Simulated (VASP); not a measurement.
Wanted: the native input for a VASP 6.6.1 run.

| Item | Value |
| --- | --- |
| Task | single point |
| Functional | PBE |
| Potentials or basis | VASP PAW PBE potentials, release 64 (Fe, O) |
| Cutoff | 520 eV |
| k mesh | 14 × 14 × 14 |
| Occupations | gaussian, width 0.05 eV |
| Spin | no spin polarisation |
| Dipole correction | no |
| Further INCAR settings | ALGO = Normal; EDIFF = 1e-07; NBANDS = 14 |

The structure of FeO (Wuestite) lies in POSCAR:

```
FeO
1.0
    0.0000000000      2.0314690713      2.0314690713
    2.0314690713      0.0000000000      2.0314690713
    2.0314690713      2.0314690713      0.0000000000
Fe O
1 1
Direct
    0.0000000000      0.0000000000      0.0000000000
    0.5000000000      0.5000000000      0.5000000000
```

This cell differs from its parent crystal: volume scaled by 0.980.

These files were run (other wordings do the same):

INCAR

```
  PREC = Accurate
  ENCUT = 520
  EDIFF = 1E-7
  ISMEAR = 0
  SIGMA = 0.05
  LREAL = False
  LASPH = True
  NELM = 100
  ALGO = Normal
  ISIF = 2
  LWAVE = False
  LCHARG = False
  GGA = PE
  NBANDS = 14
```

KPOINTS

```
regular mesh
0
Gamma
  14 14 14
```

Potentials or basis: VASP PAW PBE potentials, release 64 (Fe, O).

Launch:

```sh
$ cat potpaw_PBE.64/Fe/POTCAR potpaw_PBE.64/O/POTCAR > POTCAR
$ mpirun -np 1 vasp_std > vasp.out
```

Results of the run:

| Item | Value |
| --- | --- |
| Pressure | 6.5 GPa |
| Band gap on the k mesh | zero (band 7 reaches 7.72 eV, above the bottom of band 8 at 6.58 eV) |

Caveat: the run has no spin polarisation; semilocal functionals often make such compounds metallic where correlation or magnetic order opens a gap, which also shifts bond lengths.

Run time: 25 s on 1 thread of AMD EPYC 7R43 64-Core Processor (Zen 3) (shared host), peak memory 0.12 GiB.
